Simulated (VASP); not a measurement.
# FePt3 (P6/mmm) in VASP: notebook, part 2 of 2

VASP 6.6.1. Earlier steps stand in the parts before.

## Step 4: Single point, PBE, collinear spin, ferromagnetic start

This run uses another cell than the first one, of 15.08 Å³/atom.

File INCAR:

```
SYSTEM = FePt3
PREC = Accurate
ENCUT = 600
EDIFF = 1E-6
ISMEAR = 0
SIGMA = 0.1
LREAL = .False.
LASPH = .True.
NELM = 200
ALGO = Normal
ISIF = 2
LWAVE = .False.
LCHARG = .True.
ISPIN = 2
MAGMOM = 4 0 0 0
LORBIT = 11
LMAXMIX = 4
GGA = PE
LELF = .True.
LVHAR = .True.
NBANDS = 31
GGA_COMPAT = .False.
```

File KPOINTS:

```
regular mesh
0
Gamma
  6 6 4
  0 0 0
```

File POSCAR:

```
FePt3
1.0
    4.0413371605      0.0000000000      0.0000000000
   -2.0206685803      3.4999006463      0.0000000000
    0.0000000000      0.0000000000      4.2652119991
Fe Pt
1 3
Direct
    0.0000000000      0.0000000000      0.0000000000
    0.0000000000      0.0000000000      0.5000000000
    0.3333333333      0.6666666667      0.0000000000
    0.6666666667      0.3333333333      0.0000000000
```

Potentials or basis: VASP PAW PBE potentials, release 64 (Fe, Pt).

Command:

```console
cat potpaw_PBE.64/Fe/POTCAR potpaw_PBE.64/Pt/POTCAR > POTCAR
mpirun -np 1 vasp_std > vasp.out
```

OUTCAR:

```text
SYSTEM = FePt3
   PREC = Accurate
   ENCUT = 600
   EDIFF = 1E-6
   ISMEAR = 0
   LREAL = .False.
   LASPH = .True.
   NELM = 200
   ISIF = 2
   ISPIN = 2
   LORBIT = 11
   GGA = PE

 ion  position               nearest neighbor table
   1  0.000  0.000  0.000-   2 2.13   2 2.13   4 2.33   3 2.33   4 2.33   3 2.33   4 2.33   3 2.33

   2  0.000  0.000  0.500-   1 2.13   1 2.13   4 3.16   3 3.16   3 3.16   4 3.16   4 3.16   4 3.16
                             3 3.16   3 3.16   4 3.16   4 3.16   3 3.16   3 3.16
   3  0.333  0.667  0.000-   4 2.33   1 2.33   4 2.33   1 2.33   1 2.33   4 2.33   2 3.16   2 3.16
                             2 3.16   2 3.16   2 3.16   2 3.16
   4  0.667  0.333  0.000-   3 2.33   1 2.33   3 2.33   1 2.33   1 2.33   3 2.33   2 3.16   2 3.16
                             2 3.16   2 3.16   2 3.16   2 3.16

  LATTYP: Found a hexagonal cell.
 ALAT       =     4.0413371605
 C/A-ratio  =     1.0553962289

  Lattice vectors:

 A1 = (   4.0413371605,   0.0000000000,   0.0000000000)
 A2 = (  -2.0206685803,   3.4999006463,   0.0000000000)
 A3 = (   0.0000000000,   0.0000000000,   4.2652119991)

Analysis of symmetry for initial positions (statically):
=====================================================================
 Subroutine PRICEL returns:
 Original cell was already a primitive cell.

 Routine SETGRP: Setting up the symmetry group for a
 hexagonal supercell.

 Subroutine GETGRP returns: Found 24 space group operations
 (whereof 24 operations were pure point group operations)
 out of a pool of 24 trial point group operations.

The static configuration has the point symmetry D_6h.

Analysis of symmetry for dynamics (positions and initial velocities):
=====================================================================
 Subroutine PRICEL returns:
 Original cell was already a primitive cell.

 Routine SETGRP: Setting up the symmetry group for a
 hexagonal supercell.

[... 165 lines left out ...]

  energy without entropy =      -19.91971091  energy(sigma->0) =      -19.92818257

 E-fermi :   9.2387     XC(G=0): -12.6552

 val. band max:        9.1202768138   @ k =   0.1667   0.1667   0.5000
 cond. band min:       9.2433229471   @ k =   0.5000   0.0000   0.0000
 fundamental gap:      0.1230461333
 Fermi energy:         9.2386974157

 spin component 1

 k-point     1 :       0.0000    0.0000    0.0000
  band No.  band energies     occupation
      1      -0.9918      1.00000
      2       2.4804      1.00000
      3       3.5619      1.00000
      4       3.5619      1.00000
      5       3.6622      1.00000
      6       4.0686      1.00000
[... 703 lines left out ...]
     30      25.1698      0.00000
     31      25.1704      0.00000
 Fermi energy:         9.2386974157

 spin component 2

 k-point     1 :       0.0000    0.0000    0.0000
  band No.  band energies     occupation
      1      -0.9919      1.00000
      2       2.4799      1.00000
      3       3.5612      1.00000
      4       3.5613      1.00000
      5       3.6620      1.00000
      6       4.0685      1.00000
[... 703 lines left out ...]
     30      25.1696      0.00000
     31      25.1697      0.00000

------------------------ aborting loop because EDIFF is reached ----------------------------------------

  FORCE on cell =-STRESS in cart. coord.  units (eV):
  Direction    XX          YY          ZZ          XY          YZ          ZX
  --------------------------------------------------------------------------------------
  -------------------------------------------------------------------------------------
  Total       32.1815901     32.1815901     12.2593459     -0.0000000     -0.0000000      0.0000000
  in kB      854.6664548    854.6664549    325.5790547     -0.0000000     -0.0000000      0.0000000
  external PRESSURE =     678.3039881 kB  Pullay stress =       0.0000000 kB

 VOLUME and BASIS-vectors are now :
 -----------------------------------------------------------------------------
  energy-cutoff  :      600.00
  volume of cell :       60.33
      direct lattice vectors                 reciprocal lattice vectors
     4.041337161  0.000000000  0.000000000     0.247442854  0.142861198  0.000000000
    -2.020668580  3.499900646  0.000000000     0.000000000  0.285722396  0.000000000
     0.000000000  0.000000000  4.265211999     0.000000000  0.000000000  0.234454935

 POSITION                                       TOTAL-FORCE (eV/Angst)
 -----------------------------------------------------------------------------------
      0.00000      0.00000      0.00000         0.000000      0.000000      0.000000
      0.00000      0.00000      2.13261         0.000000      0.000000      0.000000
     -0.00000      2.33327      0.00000         0.000000      0.000000      0.000000
      2.02067      1.16663      0.00000        -0.000000      0.000000      0.000000
 -----------------------------------------------------------------------------------
    total drift:                               -0.000000      0.000000     -0.000000

  FREE ENERGIE OF THE ION-ELECTRON SYSTEM (eV)
  ---------------------------------------------------
  free  energy   TOTEN  =       -19.9366542401 eV

  energy  without entropy=      -19.9197109097  energy(sigma->0) =      -19.92818257

 total charge

# of ion       s       p       d       tot
------------------------------------------
    1        0.679   0.849   6.730   8.258
    2        0.648   0.444   8.178   9.270
    3        0.877   0.838   8.268   9.984
    4        0.877   0.838   8.268   9.984
--------------------------------------------------
tot          3.081   2.969  31.445  37.495

 magnetization (x)

# of ion       s       p       d       tot
------------------------------------------
    1       -0.000   0.000  -0.001  -0.001
    2       -0.000   0.000  -0.000  -0.000
    3        0.000   0.000  -0.000  -0.000
    4        0.000   0.000  -0.000  -0.000
--------------------------------------------------
tot         -0.000   0.000  -0.001  -0.001
```

OSZICAR:

```text
N       E                     dE             d eps       ncg     rms          rms(c)
DAV:   1     0.312659821791E+03    0.31266E+03   -0.19978E+04  2628   0.146E+03
DAV:   2    -0.429312252700E+01   -0.31695E+03   -0.29101E+03  2709   0.330E+02
DAV:   3    -0.208059855616E+02   -0.16513E+02   -0.15900E+02  3038   0.850E+01
DAV:   4    -0.210827312224E+02   -0.27675E+00   -0.27636E+00  2961   0.102E+01
DAV:   5    -0.210915262489E+02   -0.87950E-02   -0.87945E-02  3220   0.191E+00    0.350E+01
DAV:   6    -0.238550343317E+02   -0.27635E+01   -0.23210E+01  3155   0.631E+01    0.302E+01
DAV:   7    -0.212778084234E+02    0.25772E+01   -0.18070E+01  3296   0.968E+01    0.225E+01
DAV:   8    -0.199942814205E+02    0.12835E+01   -0.60146E+00  3505   0.225E+01    0.624E+00
DAV:   9    -0.199664926775E+02    0.27789E-01   -0.24312E-01  3466   0.459E+00    0.359E+00
DAV:  10    -0.199462119866E+02    0.20281E-01   -0.67408E-02  3217   0.234E+00    0.197E+00
DAV:  11    -0.199386434952E+02    0.75685E-02   -0.27245E-02  3301   0.196E+00    0.111E+00
DAV:  12    -0.199366309798E+02    0.20125E-02   -0.42237E-03  3269   0.543E-01    0.273E-01
DAV:  13    -0.199366469912E+02   -0.16011E-04   -0.25010E-04  3768   0.172E-01    0.134E-01
DAV:  14    -0.199366546161E+02   -0.76249E-05   -0.61922E-05  3752   0.785E-02    0.397E-02
DAV:  15    -0.199366539205E+02    0.69558E-06   -0.19088E-05  3783   0.399E-02    0.154E-02
DAV:  16    -0.199366542401E+02   -0.31961E-06   -0.10431E-06  1767   0.869E-03
   1 F= -.19936654E+02 E0= -.19928183E+02  d E =-.169433E-01  mag=    -0.0009
```

stdout:

```text
POSCAR found type information on POSCAR FePt
 POSCAR found :  2 types and       4 ions
 scaLAPACK will be used
 LDA part: xc-table for (Slater+PW92), standard interpolation
 POSCAR, INCAR and KPOINTS ok, starting setup
 FFT: planning ... GRIDC
 FFT: planning ... GRID_SOFT
 FFT: planning ... GRID
 WAVECAR not read
 entering main loop
```

Run time: 51 s. Hardware: 1 thread of Intel Xeon 6975P-C (Granite Rapids), shared host; peak memory 0.25 GiB.

Results:

| Item | Value |
| --- | --- |
| Free energy | -19.9367 eV |
| Pressure | 67.8 GPa |
| Band gap on the k mesh | zero (filled and empty bands overlap) |
| Net moment | 0.00 μB per cell |
| Valence electrons inside the program's atomic spheres | Fe 8.26; Pt 9.27, 9.98 (each value once) |

Stress tensor (GPa, compression positive):
```
85.47  0.00  0.00
 0.00 85.47  0.00
 0.00  0.00 32.56
```

Caveat: the k points lie up to 0.37 Å⁻¹ apart, too coarse for converged energies and pressures of a metal; the moments typed at the start vanished in this run; spin-orbit coupling is left out, which moves the levels of the heavy elements.

The gap in the log of VASP goes by the Fermi energy; the results here count the filled bands.